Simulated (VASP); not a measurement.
# Al3Ni5 (Cmmm) in VASP: single point with r2SCAN

Aim: the single point of Al3Ni5 with r2SCAN.

Program: VASP 6.6.1. These are calculated values, not measurements. Logs are shortened: lines on timing, memory, paths and dates and some standing lists are left out, and cuts for length are marked.

## 1. The cell of the first run

The structure is orthorhombic, space group Cmmm (No. 65). Conventional cell: a = 6.582 Å, b = 7.392 Å, c = 3.728 Å, α = 90.00°, β = 90.00°, γ = 90.00°. Within 3.1 Å of Al (site symmetry mmm) lie 8 Ni at 2.37 to 2.47 Å and 4 Al at 2.78 Å. Al (site symmetry m2m) has 10 Ni at 2.44 to 2.54 Å and 5 Al at 2.78 to 3.32 Å within 3.4 Å. Within 3.3 Å of Ni (site symmetry mmm) lie 8 Ni at 2.47 to 2.61 Å and 6 Al at 2.48 to 3.29 Å. Within 3.3 Å of Ni (site symmetry 2/m) lie 6 Al at 2.47 to 2.50 Å and 8 Ni at 2.47 to 3.29 Å. Within 3.1 Å of Ni (site symmetry 2mm) lie 6 Al at 2.37 to 2.54 Å and 7 Ni at 2.61 to 2.94 Å.

## 2. Single point, r2SCAN

File POSCAR:

```
Al3Ni5
1.0
    3.2911158232     -3.6961122131      0.0000000000
    3.2911158232      3.6961122131      0.0000000000
    0.0000000000      0.0000000000      3.7283121486
Al Ni
3 5
Direct
    0.5000000000      0.5000000000      0.0000000000
    0.7792699098      0.2207300902      0.5000000000
    0.2207300902      0.7792699098      0.5000000000
    0.0000000000      0.0000000000      0.0000000000
    0.0000000000      0.5000000000      0.0000000000
    0.5000000000      0.0000000000      0.0000000000
    0.2764619654      0.2764619654      0.5000000000
    0.7235380346      0.7235380346      0.5000000000
```

File INCAR.step1:

```
SYSTEM = Al3Ni5
PREC     = Accurate       ! precision mode
ENCUT    = 520            ! plane-wave cutoff, eV
ISMEAR   = 0              ! smearing method
SIGMA    = 0.1            ! smearing width, eV
LREAL    = .False.        ! projectors in reciprocal space
LASPH    = .True.         ! aspherical terms in the spheres
NELM     = 60             ! most SCF steps
NBANDS   = 40             ! bands
GGA      = PE             ! functional
ALGO     = Normal         ! electronic algorithm
EDIFF    = 1E-4           ! SCF threshold, eV
LWAVE    = .True.         ! write WAVECAR
LCHARG   = .False.        ! write CHGCAR
```

File INCAR.step2:

```
SYSTEM = Al3Ni5
PREC     = Accurate       ! precision mode
ENCUT    = 520            ! plane-wave cutoff, eV
EDIFF    = 1E-7           ! SCF threshold, eV
ISMEAR   = 0              ! smearing method
SIGMA    = 0.1            ! smearing width, eV
LREAL    = .False.        ! projectors in reciprocal space
LASPH    = .True.         ! aspherical terms in the spheres
NELM     = 60             ! most SCF steps
ALGO     = Normal         ! electronic algorithm
ISIF     = 2              ! what is computed and relaxed
LWAVE    = .False.        ! write WAVECAR
LCHARG   = .False.        ! write CHGCAR
METAGGA  = R2SCAN         ! meta-GGA
LMIXTAU  = .True.       
NBANDS   = 40             ! bands
ISTART   = 1
```

File KPOINTS:

```
Automatic mesh
0
Gamma
  8 8 10
  0 0 0
```

Potentials or basis: VASP PAW PBE potentials, release 64 (Al, Ni).

Started as:

```
$ cat potpaw_PBE.64/Al/POTCAR potpaw_PBE.64/Ni/POTCAR > POTCAR
$ cp INCAR.step1 INCAR
$ mpirun -np 1 vasp_std > vasp.out
$ cp INCAR.step2 INCAR
$ mpirun -np 1 vasp_std > vasp.out
```

OUTCAR:

```text
SYSTEM = Al3Ni5
   PREC = Accurate
   ENCUT = 520
   EDIFF = 1E-7
   ISMEAR = 0
   LREAL = .False.
   LASPH = .True.
   NELM = 60
   ISIF = 2
   METAGGA = R2SCAN
   ISTART = 1

 ion  position               nearest neighbor table
   1  0.500  0.500  0.000-   7 2.37   8 2.37   7 2.37   8 2.37   5 2.47   6 2.47   6 2.47   5 2.47
                             2 2.78   3 2.78   2 2.78   3 2.78
   2  0.779  0.221  0.500-   7 2.44   8 2.44   4 2.48   4 2.48   6 2.50   5 2.50   5 2.50   6 2.50
                             8 2.54   7 2.54   1 2.78   1 2.78   3 3.26   3 3.32   3 3.32
   3  0.221  0.779  0.500-   7 2.44   8 2.44   4 2.48   4 2.48   6 2.50   5 2.50   5 2.50   6 2.50
                             8 2.54   7 2.54   1 2.78   1 2.78   2 3.26   2 3.32   2 3.32
   4  0.000  0.000  0.000-   5 2.47   6 2.47   5 2.47   6 2.47   2 2.48   3 2.48   2 2.48   3 2.48
                             7 2.61   8 2.61   7 2.61   8 2.61
   5  0.000  0.500  0.000-   1 2.47   4 2.47   4 2.47   1 2.47   2 2.50   3 2.50   3 2.50   2 2.50
                             7 2.63   8 2.63   7 2.63   8 2.63
   6  0.500  0.000  0.000-   1 2.47   4 2.47   1 2.47   4 2.47   2 2.50   3 2.50   3 2.50   2 2.50
                             7 2.63   8 2.63   7 2.63   8 2.63
   7  0.276  0.276  0.500-   1 2.37   1 2.37   3 2.44   2 2.44   2 2.54   3 2.54   4 2.61   4 2.61
                             5 2.63   6 2.63   5 2.63   6 2.63   8 2.94
   8  0.724  0.724  0.500-   1 2.37   1 2.37   3 2.44   2 2.44   2 2.54   3 2.54   4 2.61   4 2.61
                             5 2.63   6 2.63   5 2.63   6 2.63   7 2.94

  LATTYP: Found a base centered orthorhombic cell.
 ALAT       =     6.5822316464
 B/A-ratio  =     1.1230574710
 C/A-ratio  =     0.5664206836

  Lattice vectors:

 A1 = (   3.2911158232,  -3.6961122131,   0.0000000000)
 A2 = (   3.2911158232,   3.6961122131,   0.0000000000)
 A3 = (   0.0000000000,   0.0000000000,   3.7283121486)

Analysis of symmetry for initial positions (statically):
=====================================================================
 Subroutine PRICEL returns:
 Original cell was already a primitive cell.

 Routine SETGRP: Setting up the symmetry group for a
 base centered orthorhombic supercell.

 Subroutine GETGRP returns: Found  8 space group operations
 (whereof  8 operations were pure point group operations)
 out of a pool of  8 trial point group operations.

The static configuration has the point symmetry D_2h.

Analysis of symmetry for dynamics (positions and initial velocities):
=====================================================================
 Subroutine PRICEL returns:
 Original cell was already a primitive cell.

 Routine SETGRP: Setting up the symmetry group for a
 base centered orthorhombic supercell.

[... 121 lines left out ...]
   NFREE  =      0    steps in history (QN), initial steepest desc. (CG)
   ISIF   =      2    stress and relaxation
   ISYM   =      2    0-nonsym 1-usesym 2-fastsym
   POTIM  = 0.5000    time-step for ionic-motion
   TEBEG  =    0.0;   TEEND  =   0.0 temperature during run
   PSTRESS=    0.0 pullay stress
   NELECT =      59.0000    total number of electrons
   NUPDOWN=      -1.0000    fix difference up-down
   EMIN   =  10.00;   EMAX   =-10.00  energy-range for DOS
   EFERMI =   0.00;   METHOD = LEGACY
   ISMEAR =     0;   SIGMA  =   0.10  broadening in eV -4-tet -1-fermi 0-gaus
   EFERMI_NEDOS =   21; number of points for ismear=-14 and -15
   IALGO  =     38    algorithm
   IMIX   =      4    mixing-type and parameters
     AMIX     =   0.40;   BMIX     =  1.00
     AMIX_MAG =   1.60;   BMIX_MAG =  1.00
  volume/ion in A,a.u.               =      11.34        76.51
  Fermi-wavevector in a.u.,A,eV,Ry     =   1.418454  2.680490 27.375088  2.012012
  Thomas-Fermi vector in A             =   2.539578
   LORBIT       =      0    0 simple, 1 ext, 2 COOP (PROOUT), +10 PAW based schemes
   METAGGA = R2SCAN    functional components
   LHFCALC =     F    Hartree Fock is set to
   AEXX    =    0.0000 exact exchange contribution
   IVDW    =     0    specifies the selected vdW correction
   LEPSILON=     F    determine dielectric tensor
   LRPA    =     F    only Hartree local field effects (RPA)
 non-spin polarized calculation
 Gauss-broadening in eV      SIGMA  =   0.10
  energy-cutoff  :      520.00
  volume of cell :       90.70
 maximum number of plane-waves:      2468
 NGX is ok and might be reduce to    40

 number of electron      58.9999931 magnetization

 Free energy of the ion-electron system (eV)
  ---------------------------------------------------
  ext. energy  EPLUGINS =         0.00000000
  ---------------------------------------------------
  free energy    TOTEN  =       -84.52339710 eV

  energy without entropy =      -84.50344052  energy(sigma->0) =      -84.51341881

 E-fermi :  10.0153     XC(G=0): -13.5077

 val. band max:       10.0105865347   @ k =   0.3750  -0.0000   0.0000
 cond. band min:      10.0207943671   @ k =  -0.3750   0.1250   0.3000
 fundamental gap:      0.0102078324
 Fermi energy:        10.0153307891

 k-point     1 :       0.0000    0.0000    0.0000
  band No.  band energies     occupation
      1      -1.3943      2.00000
      2       3.6345      2.00000
      3       3.7965      2.00000
      4       4.6875      2.00000
      5       5.3696      2.00000
      6       5.5013      2.00000
[... 1021 lines left out ...]
     39      17.6243      0.00000
     40      17.8872      0.00000

 [... further k-points ...]
[... 5 lines left out ...]
  --------------------------------------------------------------------------------------
  -------------------------------------------------------------------------------------
  Total       -0.0987754      0.0177248      0.0804298      0.0000000      0.0000000      0.0000000
  in kB       -1.7447323      0.3130846      1.4206828      0.0000000      0.0000000      0.0000000
  external PRESSURE =      -0.0036550 kB  Pullay stress =       0.0000000 kB

 VOLUME and BASIS-vectors are now :
 -----------------------------------------------------------------------------
  energy-cutoff  :      520.00
  volume of cell :       90.70
      direct lattice vectors                 reciprocal lattice vectors
     3.291115823 -3.696112213  0.000000000     0.151924158 -0.135277278  0.000000000
     3.291115823  3.696112213  0.000000000     0.151924158  0.135277278  0.000000000
     0.000000000  0.000000000  3.728312149     0.000000000  0.000000000  0.268217885

 POSITION                                       TOTAL-FORCE (eV/Angst)
 -----------------------------------------------------------------------------------
      3.29112      0.00000      0.00000         0.000000      0.000000      0.000000
      3.29112     -2.06443      1.86416         0.000000     -0.008775      0.000000
      3.29112      2.06443      1.86416         0.000000      0.008775     -0.000000
      0.00000      0.00000      0.00000         0.000000      0.000000      0.000000
      1.64556      1.84806      0.00000         0.000000      0.000000      0.000000
      1.64556     -1.84806      0.00000        -0.000000      0.000000      0.000000
      1.81974      0.00000      1.86416         0.000600      0.000000      0.000000
      4.76249      0.00000      1.86416        -0.000600      0.000000     -0.000000
 -----------------------------------------------------------------------------------
    total drift:                                0.000000      0.000000      0.000000

  FREE ENERGIE OF THE ION-ELECTRON SYSTEM (eV)
  ---------------------------------------------------
  free  energy   TOTEN  =       -84.5233971045 eV

  energy  without entropy=      -84.5034405163  energy(sigma->0) =      -84.51341881
```

OUTCAR.step1:

```text
SYSTEM = Al3Ni5
   PREC = Accurate
   ENCUT = 520
   ISMEAR = 0
   LREAL = .False.
   LASPH = .True.
[... 1287 lines left out ...]
      1.64556     -1.84806      0.00000         0.000000      0.000000     -0.000000
      1.81974      0.00000      1.86416         0.015048      0.000000     -0.000000
      4.76249      0.00000      1.86416        -0.015048      0.000000     -0.000000
 -----------------------------------------------------------------------------------
    total drift:                                0.000000      0.000000      0.000000

  FREE ENERGIE OF THE ION-ELECTRON SYSTEM (eV)
  ---------------------------------------------------
  free  energy   TOTEN  =       -43.0806879634 eV

  energy  without entropy=      -43.0596298469  energy(sigma->0) =      -43.07015891
```

Run time: 38 min. Hardware: 1 thread of Intel Xeon 8259CL, shared host; peak memory 0.46 GiB.

Results:

* Free energy: -84.5234 eV
* Pressure: 0.0 GPa
* Largest force: 0.009 eV/Å
* Band gap on the k mesh: zero (an odd number of electrons rules out a gap without spin polarisation)

Forces on the atoms (eV/Å):
```
Al   0.000  0.000  0.000
Al   0.000 -0.009  0.000
Al   0.000  0.009  0.000
Ni   0.000  0.000  0.000
Ni   0.000  0.000  0.000
Ni   0.000  0.000  0.000
Ni   0.001  0.000  0.000
Ni  -0.001  0.000  0.000
```

Stress tensor (GPa, compression positive):
```
-0.17  0.00  0.00
 0.00  0.03  0.00
 0.00  0.00  0.14
```

Caveat: the PAW data sets were made with another functional, which shifts forces and pressure a little.
